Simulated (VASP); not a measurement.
# InSe (P-1) in VASP: electric field gradients with PBEsol

Aim: the electric field gradients of InSe with PBEsol.

Everything below comes from runs of VASP 6.6.1. Logs are shortened: lines on timing, memory, paths and dates and some standing lists are left out, and cuts for length are marked.

## Step 1: The cell of the first run

The typed cell holds 4 atoms: a = 6.179 Å, b = 6.257 Å, c = 4.580 Å, α = 107.81°, β = 108.52°, γ = 38.60°.

## Step 2: Electric field gradients, PBEsol (equal xy, yz and zx shear strains of +2 %)

INCAR reads:

```
PREC = Accurate
ENCUT = 520
EDIFF = 1E-8
ISMEAR = -1
SIGMA = 0.02
LREAL = F
LASPH = T
NELM = 80
ALGO = Normal
ISIF = 2
LWAVE = F
LCHARG = F
GGA = PS
LEFG = T
NBANDS = 27
```

KPOINTS reads:

```
regular mesh
0
Gamma
  7 7 6
```

POSCAR reads:

```
InSe
1.0
    5.8473526766     -1.9963209732      0.0381290268
    5.8884526766      2.1136790268      0.0792290268
   -1.5561791321      0.0272424071      4.3076622494
In Se
2 2
Direct
    0.8840000000      0.8840000000      0.0050000000
    0.1160000000      0.1160000000      0.9950000000
    0.6600000000      0.6600000000      0.6420000000
    0.3400000000      0.3400000000      0.3580000000
```

Potentials or basis: VASP PAW PBE potentials, release 64 (In_d, Se).

On the command line:

```
$ cat potpaw_PBE.64/In_d/POTCAR potpaw_PBE.64/Se/POTCAR > POTCAR
$ mpirun -np 1 vasp_std > vasp.out
```

OUTCAR:

```text
PREC = Accurate
   ENCUT = 520
   EDIFF = 1E-8
   ISMEAR = -1
   LREAL = F
   LASPH = T
   NELM = 80
   ISIF = 2
   GGA = PS

 ion  position               nearest neighbor table
   1  0.884  0.884  0.005-   3 2.61   2 2.74   4 2.76   4 2.77   2 3.71   2 3.78
   2  0.116  0.116  0.995-   4 2.61   1 2.74   3 2.76   3 2.77   1 3.71   1 3.78
   3  0.660  0.660  0.642-   1 2.61   2 2.76   2 2.77
   4  0.340  0.340  0.358-   2 2.61   1 2.76   1 2.77

  LATTYP: Found a triclinic cell.
 ALAT       =     8.4261340364
 B/A-ratio  =     0.4878169469
 C/A-ratio  =     0.5435727928
 COS(alpha) =     0.0119539666
 COS(beta)  =     0.2387633234
 COS(gamma) =     0.7177293160

  Lattice vectors:

 A1 = (   5.8062526766,  -6.1063209732,  -0.0029709732)
 A2 = (  -0.0411000000,  -4.1100000000,  -0.0411000000)
 A3 = (   1.5561791321,  -0.0272424071,  -4.3076622494)

Analysis of symmetry for initial positions (statically):
=====================================================================
 Subroutine PRICEL returns:
 Original cell was already a primitive cell.

 Routine SETGRP: Setting up the symmetry group for a
 triclinic supercell.

 Subroutine GETGRP returns: Found  2 space group operations
 (whereof  2 operations were pure point group operations)
 out of a pool of  2 trial point group operations.

The static configuration has the point symmetry S_2 .

Analysis of symmetry for dynamics (positions and initial velocities):
=====================================================================
 Subroutine PRICEL returns:
 Original cell was already a primitive cell.

 Routine SETGRP: Setting up the symmetry group for a
 triclinic supercell.

 Subroutine GETGRP returns: Found  2 space group operations
 (whereof  2 operations were pure point group operations)
 out of a pool of  2 trial point group operations.

The dynamic configuration has the point symmetry S_2 .

 Subroutine INISYM returns: Found  2 space group operations
 (whereof  2 operations are pure point group operations),
[... 141 lines left out ...]
  ---------------------------------------------------
  ext. energy  EPLUGINS =         0.00000000
  ---------------------------------------------------
  free energy    TOTEN  =       -15.47212534 eV

  energy without entropy =      -15.47212534  energy(sigma->0) =      -15.47212534

 E-fermi :   5.1996     XC(G=0):  -9.7676

 val. band max:        4.8222057103   @ k =  -0.2857  -0.2857   0.3333
 cond. band min:       5.6179869455   @ k =   0.4286   0.4286   0.0000
 fundamental gap:      0.7957812352
 Fermi energy:         5.1996195402

 k-point     1 :       0.0000    0.0000    0.0000
  band No.  band energies     occupation
      1      -9.8231      2.00000
      2      -9.7907      2.00000
      3      -9.4909      2.00000
      4      -9.4691      2.00000
      5      -9.4318      2.00000
      6      -9.4294      2.00000
[... 709 lines left out ...]
     26      11.1638      0.00000
     27      11.2677      0.00000

 [... further k-points ...]

------------------------ aborting loop because EDIFF is reached ----------------------------------------

  FORCE on cell =-STRESS in cart. coord.  units (eV):
  Direction    XX          YY          ZZ          XY          YZ          ZX
  --------------------------------------------------------------------------------------
  -------------------------------------------------------------------------------------
  Total        0.9603943     -0.8072960     -0.6631423     -0.2018243     -0.2484828      0.7894087
  in kB       14.7609300    -12.4078613    -10.1922686     -3.1019695     -3.8190945     12.1329394
  external PRESSURE =      -2.6130666 kB  Pullay stress =       0.0000000 kB

 VOLUME and BASIS-vectors are now :
 -----------------------------------------------------------------------------
  energy-cutoff  :      520.00
  volume of cell :      104.24
      direct lattice vectors                 reciprocal lattice vectors
     5.847352677 -1.996320973  0.038129027     0.087323525 -0.244513165  0.033092700
     5.888452677  2.113679027  0.079229027     0.082504571  0.242201219  0.028273746
    -1.556179132  0.027242407  4.307662249    -0.002290411 -0.002290411  0.231331532

 POSITION                                       TOTAL-FORCE (eV/Angst)
 -----------------------------------------------------------------------------------
     10.36667      0.10388      0.12528        -0.256740      0.024433      0.423160
     -0.18704      0.04072      4.29974         0.256740     -0.024433     -0.423160
      6.74656      0.09495      2.84298        -0.554153      0.082322      0.049323
      3.43306      0.04965      1.58204         0.554153     -0.082322     -0.049323
 -----------------------------------------------------------------------------------
    total drift:                               -0.000000     -0.000000      0.000000

  FREE ENERGIE OF THE ION-ELECTRON SYSTEM (eV)
  ---------------------------------------------------
  free  energy   TOTEN  =       -15.4721253399 eV

  energy  without entropy=      -15.4721253398  energy(sigma->0) =      -15.47212534

 Electric field gradients (V/A^2)
---------------------------------------------------------------------
 ion       V_xx      V_yy      V_zz      V_xy      V_xz      V_yz
---------------------------------------------------------------------
   1    -168.938    87.576    81.362    -5.892   -36.364    -0.426
   2    -168.938    87.576    81.362    -5.892   -36.364    -0.426
   3      65.309   -20.822   -44.488     7.761    19.265     7.690
   4      65.309   -20.822   -44.488     7.761    19.265     7.690
---------------------------------------------------------------------

 Electric field gradients after diagonalization (V/A^2)
 (convention: |V_zz| > |V_xx| > |V_yy|)
----------------------------------------------------------------------
 ion       V_xx      V_yy      V_zz     asymmetry (V_yy - V_xx)/ V_zz
----------------------------------------------------------------------
   1      87.837    86.409  -174.246       0.008
   2      87.837    86.409  -174.246       0.008
   3     -49.193   -20.287    69.480       0.416
   4     -49.193   -20.287    69.480       0.416
----------------------------------------------------------------------

           NMR quadrupolar parameters

 Cq : quadrupolar parameter    Cq=e*Q*V_zz/h
 eta: asymmetry parameters     (V_yy - V_xx)/ V_zz
 Q  : nuclear electric quadrupole moment in mb (millibarn)
----------------------------------------------------------------------
 ion       Cq(MHz)       eta       Q (mb)
----------------------------------------------------------------------
   1      -0.421       0.008       1.000
   2      -0.421       0.008       1.000
   3       0.168       0.416       1.000
   4       0.168       0.416       1.000
----------------------------------------------------------------------
```

Run time: 9.2 min. Hardware: 1 thread of Intel Xeon 8481C, shared host; peak memory 0.53 GiB.

What came out:

```yaml
Free_energy: -15.4721 eV
Pressure: -0.3 GPa
Largest_force: 0.562 eV/Å
Band_gap_on_the_k_mesh: 0.80 eV (least direct gap 1.23 eV)
Largest_electric_field_gradient_by_atom: In -174.2; Se +69.5 V/Å²
```

Forces in eV/Å, atoms in the order of the input:
```
In  -0.257  0.024  0.423
In   0.257 -0.024 -0.423
Se  -0.554  0.082  0.049
Se   0.554 -0.082 -0.049
```

Electric field gradients, principal values (V/Å²):
```csv
atom,least,middle,greatest (by size)
1 In,86.409,87.837,-174.246
2 In,86.409,87.837,-174.246
3 Se,-20.287,-49.193,69.480
4 Se,-20.287,-49.193,69.480
```

Caveat: the cell differs from its parent crystal (equal xy, yz and zx shear strains of +2 %); without QUAD_EFG the Cq values of the log hold for a quadrupole moment of 1 mb, not for the nuclei; the PAW data sets were made with another functional, which shifts forces and pressure a little; spin-orbit coupling is left out, which moves the levels of the heavy elements.
